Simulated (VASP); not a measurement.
# MoRu5 (P-6m2) in VASP: relaxation of cell and atoms with PBE

Aim: the relaxation of cell and atoms of MoRu5 with PBE.

Everything below comes from runs of VASP 6.6.1. Logs are shortened: lines on timing, memory, paths and dates and some standing lists are left out, and cuts for length are marked.

## (1) The cell of the first run

Symmetry: P-6m2, No. 187, hexagonal system. Conventional cell: a = 2.736 Å, b = 2.736 Å, c = 13.066 Å, α = 90.00°, β = 90.00°, γ = 120.00°. Within 3.6 Å of Mo (site symmetry -6m2) lie 6 Ru at 2.73 Å and 6 Mo at 2.74 Å. Within 3.5 Å of Ru (site symmetry -6m2) lie 12 Ru at 2.65 to 2.74 Å. Within 3.5 Å of Ru (site symmetry 3m) lie 9 Ru at 2.69 to 2.74 Å and 3 Mo at 2.73 Å. Within 3.5 Å of Ru (site symmetry 3m) lie 12 Ru at 2.65 to 2.74 Å.

## (2) Relaxation of cell and atoms, PBE

INCAR

```
PREC = Accurate ; ENCUT = 600
EDIFF = 1E-6 ; ISMEAR = 0
SIGMA = 0.1 ; LREAL = F
LASPH = T ; NELM = 60
ALGO = Fast ; ISIF = 3
LWAVE = F ; LCHARG = F
GGA = PE ; IBRION = 2
NSW = 100 ; EDIFFG = -0.01
```

KPOINTS

```
regular mesh
0
Gamma
  18 18 4
```

POSCAR

```
MoRu5
1.0
    2.7360846168      0.0000000000      0.0000000000
   -1.3680423084      2.3695187851      0.0000000000
    0.0000000000      0.0000000000     13.0664532157
Mo Ru
1 5
Direct
    0.3333333333      0.6666666667      0.5000000000
    0.6666666667      0.3333333333      0.0000000000
    0.6666666667      0.3333333333      0.3292123673
    0.6666666667      0.3333333333      0.6707876327
    0.3333333333      0.6666666667      0.8374931538
    0.3333333333      0.6666666667      0.1625068462
```

Potentials or basis: VASP PAW PBE potentials, release 64 (Mo_sv, Ru_pv).

Command:

```console
> cat potpaw_PBE.64/Mo_sv/POTCAR potpaw_PBE.64/Ru_pv/POTCAR > POTCAR
> mpirun -np 1 vasp_std > vasp.out
```

OUTCAR:

```text
PREC = Accurate
   ENCUT = 600
   EDIFF = 1E-6
   ISMEAR = 0
   LREAL = F
   LASPH = T
   NELM = 60
   ISIF = 3
   GGA = PE
   IBRION = 2
   NSW = 100
   EDIFFG = -0.01

 ion  position               nearest neighbor table
   1  0.333  0.667  0.500-   3 2.73   4 2.73   3 2.73   4 2.73   3 2.73   4 2.73
   2  0.667  0.333  0.000-   5 2.65   6 2.65   5 2.65   6 2.65   5 2.65   6 2.65
   3  0.667  0.333  0.329-   6 2.69   6 2.69   6 2.69   1 2.73   1 2.73   1 2.73
   4  0.667  0.333  0.671-   5 2.69   5 2.69   5 2.69   1 2.73   1 2.73   1 2.73
   5  0.333  0.667  0.837-   2 2.65   2 2.65   2 2.65   4 2.69   4 2.69   4 2.69
   6  0.333  0.667  0.163-   2 2.65   2 2.65   2 2.65   3 2.69   3 2.69   3 2.69

  LATTYP: Found a hexagonal cell.
 ALAT       =     2.7360846168
 C/A-ratio  =     4.7756027483

  Lattice vectors:

 A1 = (   2.7360846168,   0.0000000000,   0.0000000000)
 A2 = (  -1.3680423084,   2.3695187851,   0.0000000000)
 A3 = (   0.0000000000,   0.0000000000,  13.0664532157)

Analysis of symmetry for initial positions (statically):
=====================================================================
 Subroutine PRICEL returns:
 Original cell was already a primitive cell.

 Routine SETGRP: Setting up the symmetry group for a
 hexagonal supercell.

 Subroutine GETGRP returns: Found 12 space group operations
 (whereof 12 operations were pure point group operations)
 out of a pool of 24 trial point group operations.

The static configuration has the point symmetry D_3h.

Analysis of symmetry for dynamics (positions and initial velocities):
=====================================================================
 Subroutine PRICEL returns:
 Original cell was already a primitive cell.

 Routine SETGRP: Setting up the symmetry group for a
 hexagonal supercell.

 Subroutine GETGRP returns: Found 12 space group operations
 (whereof 12 operations were pure point group operations)
 out of a pool of 24 trial point group operations.

The dynamic configuration has the point symmetry D_3h.

 Subroutine INISYM returns: Found 12 space group operations
 (whereof 12 operations are pure point group operations),
 and found     1 'primitive' translations

----------------------------------------------------------------------------------------

                                     Primitive cell

  volume of cell :      84.7125

  direct lattice vectors                    reciprocal lattice vectors
     2.736084617  0.000000000  0.000000000     0.365485773  0.211013309  0.000000000
    -1.368042308  2.369518785  0.000000000     0.000000000  0.422026618  0.000000000
     0.000000000  0.000000000 13.066453216     0.000000000  0.000000000  0.076531862

  length of vectors
     2.736084617  2.736084617 13.066453216     0.422026618  0.422026618  0.076531862

  position of ions in fractional coordinates (direct lattice)
     0.333333333  0.666666667  0.500000000
     0.666666667  0.333333333  0.000000000
     0.666666667  0.333333333  0.329212367
     0.666666667  0.333333333  0.670787633
     0.333333333  0.666666667  0.837493154
     0.333333333  0.666666667  0.162506846

  ion indices of the primitive-cell ions
   primitive index   ion index
                 1           1
                 2           2
                 3           3
                 4           4
                 5           5
                 6           6

----------------------------------------------------------------------------------------

 KPOINTS: regular mesh

Automatic generation of k-mesh.
 Grid dimensions read from file:
 generate k-points for:   18   18    4

 Generating k-lattice:

  Cartesian coordinates                     Fractional coordinates (reciprocal lattice)
     0.020304765  0.011722962  0.000000000     0.055555556  0.000000000  0.000000000
     0.000000000  0.023445923  0.000000000     0.000000000  0.055555556  0.000000000
     0.000000000  0.000000000  0.019132966     0.000000000  0.000000000  0.250000000

  Length of vectors
     0.023445923  0.023445923  0.019132966

  Shift w.r.t. Gamma in fractional coordinates (k-lattice)
     0.000000000  0.000000000  0.000000000

 Subroutine IBZKPT returns following result:
 ===========================================

 Found    111 irreducible k-points:

 Following reciprocal coordinates:
            Coordinates               Weight
  0.000000  0.000000  0.000000      1.000000
  0.055556  0.000000  0.000000      6.000000
  0.111111  0.000000  0.000000      6.000000
  0.166667  0.000000  0.000000      6.000000
  0.222222  0.000000  0.000000      6.000000
  0.277778 -0.000000  0.000000      6.000000
[... 16 lines left out ...]
  0.333333  0.111111  0.000000     12.000000
  0.388889  0.111111  0.000000     12.000000
 [... further k-points ...]
   k-points           NKPTS =    111   k-points in BZ     NKDIM =    111   number of bands    NBANDS=     50
   number of dos      NEDOS =    301   number of ions     NIONS =      6
   total plane-waves  NPLWV =  62208
   dimension x,y,z NGX =    24 NGY =   24 NGZ =  108
   dimension x,y,z NGXF=    48 NGYF=   48 NGZF=  216
   ions per type =               1   5
   NGX,Y,Z   is equivalent  to a cutoff of  14.58, 14.58, 13.74 a.u.
   NGXF,Y,Z  is equivalent  to a cutoff of  29.17, 29.17, 27.48 a.u.
 SYSTEM =  unknown system
   PREC   = accura    normal or accurate (medium, high low for compatibility)
   ISTART =      0    job   : 0-new  1-cont  2-samecut
   ICHARG =      2    charge: 1-file 2-atom 10-const
   ISPIN  =      1    spin polarized calculation?
   LNONCOLLINEAR =      F non collinear calculations
   LSORBIT =      F    spin-orbit coupling
   LASPH  =      T    aspherical Exc in radial PAW
   ENCUT  =  600.0 eV  44.10 Ry    6.64 a.u.   5.46  5.46 26.10*2*pi/ulx,y,z
   NELM   =     60;   NELMIN=  2; NELMDL= -5     # of ELM steps
   EDIFF  = 0.1E-05   stopping-criterion for ELM
   LREAL  =      F    real-space projection
   EDIFFG = -.1E-01   stopping-criterion for IOM
   NSW    =    100    number of steps for IOM
   IBRION =      2    ionic relax: 0-MD 1-quasi-New 2-CG
   NFREE  =      1    steps in history (QN), initial steepest desc. (CG)
   ISIF   =      3    stress and relaxation
   ISYM   =      2    0-nonsym 1-usesym 2-fastsym
   POTIM  = 0.5000    time-step for ionic-motion
   TEBEG  =    0.0;   TEEND  =   0.0 temperature during run
   PSTRESS=    0.0 pullay stress
   NELECT =      84.0000    total number of electrons
   NUPDOWN=      -1.0000    fix difference up-down
   EMIN   =  10.00;   EMAX   =-10.00  energy-range for DOS
   EFERMI =   0.00;   METHOD = LEGACY
   ISMEAR =     0;   SIGMA  =   0.10  broadening in eV -4-tet -1-fermi 0-gaus
   EFERMI_NEDOS =   21; number of points for ismear=-14 and -15
   IALGO  =     68    algorithm
   IMIX   =      4    mixing-type and parameters
     AMIX     =   0.40;   BMIX     =  1.00
     AMIX_MAG =   1.60;   BMIX_MAG =  1.00
  volume/ion in A,a.u.               =      14.12        95.28
  Fermi-wavevector in a.u.,A,eV,Ry     =   1.632496  3.084970 36.260114  2.665043
  Thomas-Fermi vector in A             =   2.724457
   LORBIT       =      0    0 simple, 1 ext, 2 COOP (PROOUT), +10 PAW based schemes
   GGA     = PE    functional components
   LHFCALC =     F    Hartree Fock is set to
   AEXX    =    0.0000 exact exchange contribution
   IVDW    =     0    specifies the selected vdW correction
   LEPSILON=     F    determine dielectric tensor
   LRPA    =     F    only Hartree local field effects (RPA)
 conjugate gradient relaxation of ions
 non-spin polarized calculation
 RMM-DIIS sequential band-by-band and
 Gauss-broadening in eV      SIGMA  =   0.10
  energy-cutoff  :      600.00
  volume of cell :       84.71
 maximum number of plane-waves:      2908
 NGX is ok and might be reduce to    24

--------------------------------------- Ionic step        1  -------------------------------------------

 number of electron      84.0000012 magnetization

 Free energy of the ion-electron system (eV)
  ---------------------------------------------------
  ext. energy  EPLUGINS =         0.00000000
  ---------------------------------------------------
  free energy    TOTEN  =       -56.94120194 eV

  energy without entropy =      -56.91203087  energy(sigma->0) =      -56.92661641

------------------------ aborting loop because EDIFF is reached ----------------------------------------

  FORCE on cell =-STRESS in cart. coord.  units (eV):
  Direction    XX          YY          ZZ          XY          YZ          ZX
  --------------------------------------------------------------------------------------
  -------------------------------------------------------------------------------------
  Total        0.1257889      0.1257889     -0.6318266      0.0000000      0.0000000      0.0000000
  in kB        2.3790611      2.3790611    -11.9498132      0.0000000      0.0000000      0.0000000
  external PRESSURE =      -2.3972303 kB  Pullay stress =       0.0000000 kB
[... 185 lines left out ...]
  energy  without entropy=      -56.9158037750  energy(sigma->0) =      -56.93013741

--------------------------------------- Ionic step        6  -------------------------------------------

 number of electron      84.0000013 magnetization

 Free energy of the ion-electron system (eV)
  ---------------------------------------------------
  ext. energy  EPLUGINS =         0.00000000
  ---------------------------------------------------
  free energy    TOTEN  =       -56.94463286 eV

  energy without entropy =      -56.91606634  energy(sigma->0) =      -56.93034960

 E-fermi :  12.4237     XC(G=0): -13.8987

 val. band max:       12.4216124204   @ k =   0.2778   0.2778   0.0000
 cond. band min:      12.4265169311   @ k =   0.2222   0.0556   0.5000
 fundamental gap:      0.0049045107
 Fermi energy:        12.4236938581

 k-point     1 :       0.0000    0.0000    0.0000
  band No.  band energies     occupation
      1     -48.3505      2.00000
      2     -31.0908      2.00000
      3     -30.7665      2.00000
      4     -30.4795      2.00000
      5     -30.3061      2.00000
      6     -30.3061      2.00000
[... 1261 lines left out ...]
     49      15.1052      0.00000
     50      16.0652      0.00000

 [... further k-points ...]

------------------------ aborting loop because EDIFF is reached ----------------------------------------

  FORCE on cell =-STRESS in cart. coord.  units (eV):
  Direction    XX          YY          ZZ          XY          YZ          ZX
  --------------------------------------------------------------------------------------
  -------------------------------------------------------------------------------------
  Total        0.0576174      0.0576174     -0.0136737      0.0000000      0.0000000      0.0000000
  in kB        1.0908836      1.0908836     -0.2588872      0.0000000      0.0000000      0.0000000
  external PRESSURE =       0.6409600 kB  Pullay stress =       0.0000000 kB
[... 21 lines left out ...]
  FREE ENERGIE OF THE ION-ELECTRON SYSTEM (eV)
  ---------------------------------------------------
  free  energy   TOTEN  =       -56.9446328559 eV

  energy  without entropy=      -56.9160663366  energy(sigma->0) =      -56.93034960

 reached required accuracy - stopping structural energy minimisation
```

It took 61 min on 1 thread of Oxide Virtual Turin-like, shared host; peak memory 0.54 GiB.

Results:

| Item | Value |
| --- | --- |
| Free energy | -56.9446 eV |
| Relaxed volume | 14.10 Å³/atom |
| Relaxed cell | a = 2.738 Å, b = 2.738 Å, c = 13.037 Å, α = 90.00°, β = 90.00°, γ = 120.00° |
| Space group after relaxing (to 0.1 Å) | P-6m2 (No. 187) |
| Energy gained by relaxing | 0.6 meV/atom |
| Ionic steps | 6 |
| Pressure after relaxing | 0.1 GPa |
| Largest force after relaxing | 0.010 eV/Å |
| Band gap on the k mesh | zero (bands 42 and 43 overlap by 2.48 eV) |

Forces in eV/Å, atoms in the order of the input:
```
Mo   0.000  0.000  0.000
Ru   0.000  0.000  0.000
Ru   0.000  0.000  0.005
Ru   0.000  0.000 -0.005
Ru   0.000  0.000  0.010
Ru   0.000  0.000 -0.010
```

Stress tensor (GPa, compression positive):
```
 0.11  0.00  0.00
 0.00  0.11  0.00
 0.00  0.00 -0.03
```

Step by step:
| step | energy change (eV) | largest force (eV/Å) | pressure (GPa) | volume (Å³) |
| --- | --- | --- | --- | --- |
| 1 | 0.0000 | 0.1641 | -0.24 | 84.71 |
| 2 | -0.0023 | 0.0295 | 0.71 | 84.45 |
| 3 | -0.0028 | 0.0709 | 0.46 | 84.53 |
| 4 | -0.0025 | 0.0320 | -0.93 | 84.92 |
| 5 | -0.0033 | 0.0264 | -0.16 | 84.70 |
| 6 | -0.0034 | 0.0098 | 0.06 | 84.62 |

Final structure:
```yaml
crystal:
  lattice:
    - [2.73767, 0.00000, 0.00000]
    - [-1.36883, 2.37089, 0.00000]
    - [0.00000, 0.00000, 13.03749]
  atoms:
    - { symbol: Mo, position: [0.33333, 0.66667, 0.50000] }
    - { symbol: Ru, position: [0.66667, 0.33333, 0.00000] }
    - { symbol: Ru, position: [0.66667, 0.33333, 0.32863] }
    - { symbol: Ru, position: [0.66667, 0.33333, 0.67137] }
    - { symbol: Ru, position: [0.33333, 0.66667, 0.83671] }
    - { symbol: Ru, position: [0.33333, 0.66667, 0.16329] }
```
